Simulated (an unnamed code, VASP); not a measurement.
## One calculation of BaF2, two programs

```
CELL_PARAMETERS angstrom
0.00000 3.06890 3.06890
3.06890 0.00000 3.06890
3.06890 3.06890 0.00000
ATOMIC_POSITIONS crystal
Ba 0.00000 0.00000 0.00000
F 0.25000 0.25000 0.25000
F 0.75000 0.75000 0.75000
```

Alike in both runs: functional PBEsol; k mesh 6 × 6 × 6; occupations gaussian, width 0.02 eV; no spin polarisation.

The unnamed code relaxed the structure, and its values are those at the end. VASP's run is a single point on that final structure, the one shown.

|  | VASP | unnamed code |
| --- | --- | --- |
| version | VASP 6.6.1 | unnamed code |
| potentials or method | VASP PAW PBE potentials, release 64 (Ba_sv, F_h) | scalar-relativistic, plane waves, PAW |
| plane-wave cutoff (eV) | 1350 | 420 |
| valence electrons in the cell | 24 | 24 |

VASP gave:

| Quantity | Value |
| --- | --- |
| gap on the k mesh at the Fermi level (eV) | 6.77 |
| least direct gap on the mesh (eV) | 6.85 |
| pressure (GPa) | 1.2 |

Problem. Estimate the unnamed code's values.

Solution. gap on the k mesh at the Fermi level (eV): 6.86; least direct gap on the mesh (eV): 6.95; pressure (GPa): 0.0.

VASP's potentials were made for PBE, not for PBEsol.

Neither program's run includes spin-orbit coupling.

Cost of the runs:

- unnamed code: 9.2 s of wall time on 1 thread of an Arm Neoverse V1, started by `dft run input.yaml --threads 1 --pin off --max-ram 4096MiB --backend cpu --events-out ev --progress --plain --runs-dir out`.

Each time is that of a single run on a host shared with other jobs, which can slow it. The unnamed code's time covers its whole relaxation, of 7 steps. The unnamed code was a development build. These times show the scale of the cost.
